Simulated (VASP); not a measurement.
# Si (Fd-3m) in VASP: notebook

The runs below take Si through single point, relaxation of cell and atoms, with LDA.

Everything below comes from runs of VASP 6.6.1. Logs are shortened: lines on timing, memory, paths and dates and some standing lists are left out, and cuts for length are marked.

### Step 1. The cell of the first run

The structure is cubic, space group Fd-3m (No. 227). The conventional cell has a = 5.402 Å, b = 5.402 Å, c = 5.402 Å, α = 90.00°, β = 90.00°, γ = 90.00°. Within 3.1 Å of Si (site symmetry -43m) lie 4 Si at 2.34 Å.

### Step 2. Single point, LDA

INCAR reads:

```
SYSTEM = Si
PREC     = Accurate       ! precision mode
ENCUT    = 500            ! plane-wave cutoff, eV
EDIFF    = 1E-6           ! SCF threshold, eV
ISMEAR   = 0              ! smearing method
SIGMA    = 0.02           ! smearing width, eV
LREAL    = .FALSE.        ! projectors in reciprocal space
LASPH    = .TRUE.         ! aspherical terms in the spheres
NELM     = 120            ! most SCF steps
ALGO     = Normal         ! electronic algorithm
ISIF     = 2              ! what is computed and relaxed
LWAVE    = .FALSE.        ! write WAVECAR
LCHARG   = .FALSE.        ! write CHGCAR
GGA      = CA             ! functional
NBANDS   = 11             ! bands
GGA_COMPAT= .FALSE.
```

KPOINTS reads:

```
regular mesh
0
G
  8 8 8
  0 0 0
```

POSCAR reads:

```
Si
1.0
    0.0000000000      2.7009711380      2.7009711380
    2.7009711380      0.0000000000      2.7009711380
    2.7009711380      2.7009711380      0.0000000000
Si
2
Direct
    0.7500000000      0.7500000000      0.7500000000
    0.5000000000      0.5000000000      0.5000000000
```

Potentials or basis: VASP PAW LDA potentials, release 64 (Si).

The run is started by

```bash
$ cat potpaw_LDA.64/Si/POTCAR > POTCAR
$ mpirun -np 1 vasp_std > vasp.out
```

OUTCAR:

```text
SYSTEM = Si
   PREC = Accurate
   ENCUT = 500
   EDIFF = 1E-6
   ISMEAR = 0
   LREAL = .FALSE.
   LASPH = .TRUE.
   NELM = 120
   ISIF = 2
   GGA = CA

 ion  position               nearest neighbor table
   1  0.750  0.750  0.750-   2 2.34   2 2.34   2 2.34   2 2.34
   2  0.500  0.500  0.500-   1 2.34   1 2.34   1 2.34   1 2.34

  LATTYP: Found a face centered cubic cell.
 ALAT       =     5.4019422760

  Lattice vectors:

 A1 = (   0.0000000000,   2.7009711380,   2.7009711380)
 A2 = (   2.7009711380,   0.0000000000,   2.7009711380)
 A3 = (   2.7009711380,   2.7009711380,   0.0000000000)

Analysis of symmetry for initial positions (statically):
=====================================================================
 Subroutine PRICEL returns:
 Original cell was already a primitive cell.

 Routine SETGRP: Setting up the symmetry group for a
 face centered cubic supercell.

 Subroutine GETGRP returns: Found 48 space group operations
 (whereof 24 operations were pure point group operations)
 out of a pool of 48 trial point group operations.

The static configuration has the point symmetry T_d .
 The point group associated with its full space group is O_h .

Analysis of symmetry for dynamics (positions and initial velocities):
=====================================================================
 Subroutine PRICEL returns:
 Original cell was already a primitive cell.

 Routine SETGRP: Setting up the symmetry group for a
 face centered cubic supercell.

 Subroutine GETGRP returns: Found 48 space group operations
 (whereof 24 operations were pure point group operations)
 out of a pool of 48 trial point group operations.

The dynamic configuration has the point symmetry T_d .
 The point group associated with its full space group is O_h .

 Subroutine INISYM returns: Found 48 space group operations
 (whereof 24 operations are pure point group operations),
 and found     1 'primitive' translations

----------------------------------------------------------------------------------------

                                     Primitive cell

  volume of cell :      39.4085

  direct lattice vectors                    reciprocal lattice vectors
     0.000000000  2.700971138  2.700971138    -0.185118602  0.185118602  0.185118602
     2.700971138  0.000000000  2.700971138     0.185118602 -0.185118602  0.185118602
     2.700971138  2.700971138  0.000000000     0.185118602  0.185118602 -0.185118602

  length of vectors
     3.819750015  3.819750015  3.819750015     0.320634823  0.320634823  0.320634823

  position of ions in fractional coordinates (direct lattice)
     0.750000000  0.750000000  0.750000000
     0.500000000  0.500000000  0.500000000

  ion indices of the primitive-cell ions
   primitive index   ion index
                 1           1
                 2           2

----------------------------------------------------------------------------------------

 KPOINTS: regular mesh

Automatic generation of k-mesh.
 Grid dimensions read from file:
 generate k-points for:    8    8    8

 Generating k-lattice:

  Cartesian coordinates                     Fractional coordinates (reciprocal lattice)
    -0.023139825  0.023139825  0.023139825     0.125000000  0.000000000  0.000000000
     0.023139825 -0.023139825  0.023139825     0.000000000  0.125000000  0.000000000
     0.023139825  0.023139825 -0.023139825     0.000000000  0.000000000  0.125000000

  Length of vectors
     0.040079353  0.040079353  0.040079353

  Shift w.r.t. Gamma in fractional coordinates (k-lattice)
     0.000000000  0.000000000  0.000000000

 Subroutine IBZKPT returns following result:
 ===========================================

 Found     29 irreducible k-points:

 Following reciprocal coordinates:
            Coordinates               Weight
  0.000000  0.000000  0.000000      1.000000
  0.125000  0.000000  0.000000      8.000000
  0.250000  0.000000  0.000000      8.000000
  0.375000  0.000000  0.000000      8.000000
  0.500000  0.000000  0.000000      4.000000
  0.125000  0.125000  0.000000      6.000000
[... 16 lines left out ...]
  0.500000  0.250000  0.125000     48.000000
 -0.375000  0.250000  0.125000     24.000000
 [... further k-points ...]
   k-points           NKPTS =     29   k-points in BZ     NKDIM =     29   number of bands    NBANDS=     11
   number of dos      NEDOS =    301   number of ions     NIONS =      2
   total plane-waves  NPLWV =  21952
   dimension x,y,z NGX =    28 NGY =   28 NGZ =   28
   dimension x,y,z NGXF=    56 NGYF=   56 NGZF=   56
   ions per type =               2
   NGX,Y,Z   is equivalent  to a cutoff of  12.19, 12.19, 12.19 a.u.
   NGXF,Y,Z  is equivalent  to a cutoff of  24.37, 24.37, 24.37 a.u.
 SYSTEM =  Si
   PREC   = accura    normal or accurate (medium, high low for compatibility)
   ISTART =      0    job   : 0-new  1-cont  2-samecut
   ICHARG =      2    charge: 1-file 2-atom 10-const
   ISPIN  =      1    spin polarized calculation?
   LNONCOLLINEAR =      F non collinear calculations
   LSORBIT =      F    spin-orbit coupling
   LASPH  =      T    aspherical Exc in radial PAW
   ENCUT  =  500.0 eV  36.75 Ry    6.06 a.u.   6.96  6.96  6.96*2*pi/ulx,y,z
   NELM   =    120;   NELMIN=  2; NELMDL= -5     # of ELM steps
   EDIFF  = 0.1E-05   stopping-criterion for ELM
   LREAL  =      F    real-space projection
   EDIFFG = 0.1E-04   stopping-criterion for IOM
   NSW    =      0    number of steps for IOM
   IBRION =     -1    ionic relax: 0-MD 1-quasi-New 2-CG
   NFREE  =      0    steps in history (QN), initial steepest desc. (CG)
   ISIF   =      2    stress and relaxation
   ISYM   =      2    0-nonsym 1-usesym 2-fastsym
   POTIM  = 0.5000    time-step for ionic-motion
   TEBEG  =    0.0;   TEEND  =   0.0 temperature during run
   PSTRESS=    0.0 pullay stress
   NELECT =       8.0000    total number of electrons
   NUPDOWN=      -1.0000    fix difference up-down
   EMIN   =  10.00;   EMAX   =-10.00  energy-range for DOS
   EFERMI =   0.00;   METHOD = LEGACY
   ISMEAR =     0;   SIGMA  =   0.02  broadening in eV -4-tet -1-fermi 0-gaus
   EFERMI_NEDOS =   21; number of points for ismear=-14 and -15
   IALGO  =     38    algorithm
   IMIX   =      4    mixing-type and parameters
     AMIX     =   0.40;   BMIX     =  1.00
     AMIX_MAG =   1.60;   BMIX_MAG =  1.00
  volume/ion in A,a.u.               =      19.70       132.97
  Fermi-wavevector in a.u.,A,eV,Ry     =   0.962147  1.818195 12.595285  0.925727
  Thomas-Fermi vector in A             =   2.091581
   LORBIT       =      0    0 simple, 1 ext, 2 COOP (PROOUT), +10 PAW based schemes
   GGA     = CA    functional components
   LHFCALC =     F    Hartree Fock is set to
   AEXX    =    0.0000 exact exchange contribution
   IVDW    =     0    specifies the selected vdW correction
   LEPSILON=     F    determine dielectric tensor
   LRPA    =     F    only Hartree local field effects (RPA)
 non-spin polarized calculation
 Gauss-broadening in eV      SIGMA  =   0.02
  energy-cutoff  :      500.00
  volume of cell :       39.41
 maximum number of plane-waves:      1012
   NGX = 13   NGY = 13   NGZ = 13

 number of electron       8.0000001 magnetization

 Free energy of the ion-electron system (eV)
  ---------------------------------------------------
  ext. energy  EPLUGINS =         0.00000000
  ---------------------------------------------------
  free energy    TOTEN  =       -11.91552722 eV

  energy without entropy =      -11.91552722  energy(sigma->0) =      -11.91552722

 E-fermi :   6.0811     XC(G=0):  -9.6652

 val. band max:        5.9350722452   @ k =   0.0000   0.0000   0.0000
 cond. band min:       6.4244050203   @ k =   0.3750   0.3750   0.0000
 fundamental gap:      0.4893327751
 Fermi energy:         6.0811415165

 k-point     1 :       0.0000    0.0000    0.0000
  band No.  band energies     occupation
      1      -6.1320      2.00000
      2       5.9351      2.00000
      3       5.9351      2.00000
      4       5.9351      2.00000
      5       8.4652      0.00000
      6       8.4652      0.00000
      7       8.4652      0.00000
      8       9.3273      0.00000
      9      13.6702      0.00000
     10      13.6702      0.00000
     11      13.6793      0.00000

 k-point     2 :       0.1250    0.0000    0.0000
  band No.  band energies     occupation
      1      -5.9250      2.00000
      2       4.3178      2.00000
      3       5.6409      2.00000
      4       5.6409      2.00000
      5       8.4029      0.00000
      6       8.8958      0.00000
      7       8.8958      0.00000
      8      10.6585      0.00000
      9      13.1591      0.00000
     10      13.1591      0.00000
     11      14.4933      0.00000

 k-point     3 :       0.2500    0.0000    0.0000
  band No.  band energies     occupation
      1      -5.3204      2.00000
      2       1.9629      2.00000
      3       5.1657      2.00000
      4       5.1657      2.00000
      5       7.9185      0.00000
      6       9.4101      0.00000
      7       9.4101      0.00000
      8      12.8300      0.00000
      9      13.1037      0.00000
     10      13.1037      0.00000
     11      14.7638      0.00000
[... 267 lines left out ...]
 k-point    23 :       0.5000    0.2500    0.1250
  band No.  band energies     occupation
      1      -3.8787      2.00000
      2       0.0469      2.00000
      3       2.5459      2.00000
      4       3.9690      2.00000
      5       8.7417      0.00000
      6       9.4312      0.00000
      7      10.9000      0.00000
      8      11.8495      0.00000
      9      14.9446      0.00000
     10      15.6229      0.00000
     11      17.8701      0.00000

 k-point    24 :      -0.3750    0.2500    0.1250
  band No.  band energies     occupation
      1      -3.2085      2.00000
      2      -0.9220      2.00000
      3       2.4194      2.00000
      4       3.7332      2.00000
      5       8.9552      0.00000
      6       8.9746      0.00000
      7      11.8274      0.00000
      8      13.0035      0.00000
      9      13.3030      0.00000
     10      16.4683      0.00000
     11      17.6291      0.00000

 [... further k-points ...]

------------------------ aborting loop because EDIFF is reached ----------------------------------------

  FORCE on cell =-STRESS in cart. coord.  units (eV):
  Direction    XX          YY          ZZ          XY          YZ          ZX
  --------------------------------------------------------------------------------------
  -------------------------------------------------------------------------------------
  Total        0.0136364      0.0136364      0.0136364      0.0000000      0.0000000      0.0000000
  in kB        0.5543965      0.5543965      0.5543965      0.0000000      0.0000000      0.0000000
  external PRESSURE =       0.5543965 kB  Pullay stress =       0.0000000 kB

 VOLUME and BASIS-vectors are now :
 -----------------------------------------------------------------------------
  energy-cutoff  :      500.00
  volume of cell :       39.41
      direct lattice vectors                 reciprocal lattice vectors
     0.000000000  2.700971138  2.700971138    -0.185118602  0.185118602  0.185118602
     2.700971138  0.000000000  2.700971138     0.185118602 -0.185118602  0.185118602
     2.700971138  2.700971138  0.000000000     0.185118602  0.185118602 -0.185118602

 POSITION                                       TOTAL-FORCE (eV/Angst)
 -----------------------------------------------------------------------------------
      4.05146      4.05146      4.05146         0.000000      0.000000      0.000000
      2.70097      2.70097      2.70097        -0.000000     -0.000000     -0.000000
 -----------------------------------------------------------------------------------
    total drift:                                0.000000      0.000000     -0.000000

  FREE ENERGIE OF THE ION-ELECTRON SYSTEM (eV)
  ---------------------------------------------------
  free  energy   TOTEN  =       -11.9155272214 eV

  energy  without entropy=      -11.9155272214  energy(sigma->0) =      -11.91552722
```

It took 9.3 s on 1 thread of Intel Xeon (Emerald Rapids), shared host; peak memory 0.13 GiB.

What came out:

```yaml
Free_energy: -11.9155 eV
Pressure: 0.1 GPa
Band_gap_on_the_k_mesh: 0.49 eV (least direct gap 2.53 eV)
```

### Step 3. Relaxation of cell and atoms, LDA

INCAR reads:

```
SYSTEM = Si
PREC = Accurate
ENCUT = 500
EDIFF = 1E-7
ISMEAR = 0
SIGMA = 0.02
LREAL = .FALSE.
LASPH = .TRUE.
NELM = 120
ALGO = Normal
ISIF = 3
LWAVE = .FALSE.
LCHARG = .FALSE.
IBRION = 2
NSW = 100
EDIFFG = -0.002
GGA_COMPAT = .FALSE.
NELMIN = 4
```

KPOINTS reads:

```
Automatic mesh
0
G
  12 12 12
  0 0 0
```

POSCAR is that of step 2.

Potentials or basis: VASP PAW LDA potentials, release 64 (Si).

The run is started by

```bash
$ cat potpaw_LDA.64/Si/POTCAR > POTCAR
$ mpirun -np 1 vasp_std > vasp.out
```

It took 24 s on 1 thread of Intel Xeon 8481C, shared host; peak memory 0.14 GiB.

Results (log left out):

```
Free energy                           : -11.9197 eV
Relaxed volume                        : 19.71 Å³/atom
Relaxed cell                          : a = 3.820 Å, b = 3.820 Å, c = 3.820 Å, α = 60.00°, β = 60.00°, γ = 60.00°
Space group after relaxing (to 0.1 Å) : Fd-3m (No. 227)
Energy gained by relaxing             : 0.0 meV/atom
Ionic steps                           : 3
Pressure after relaxing               : 0.0 GPa
Band gap on the k mesh                : 0.44 eV (least direct gap 2.53 eV)
```

Final structure:
```yaml
crystal:
  lattice:
    - [0.00000, 2.70140, 2.70140]
    - [2.70140, 0.00000, 2.70140]
    - [2.70140, 2.70140, 0.00000]
  atoms:
    - { symbol: Si, position: [0.75000, 0.75000, 0.75000] }
    - { symbol: Si, position: [0.50000, 0.50000, 0.50000] }
```

Levels at points of the mesh, in eV from the valence-band top:
```csv
k point,band 1,band 2,band 3,band 4,band 5,band 6,band 7,band 8
"(0.00, 0.00, 0.00)",-12.06,0.00,0.00,0.00,2.53,2.53,2.53,3.39
"(0.50, 0.00, 0.00)",-9.69,-7.06,-1.21,-1.21,1.48,3.29,3.29,7.54
"(0.50, 0.50, 0.00)",-7.86,-7.86,-2.89,-2.89,0.58,0.58,10.11,10.11
```

A k mesh can miss the band edges.
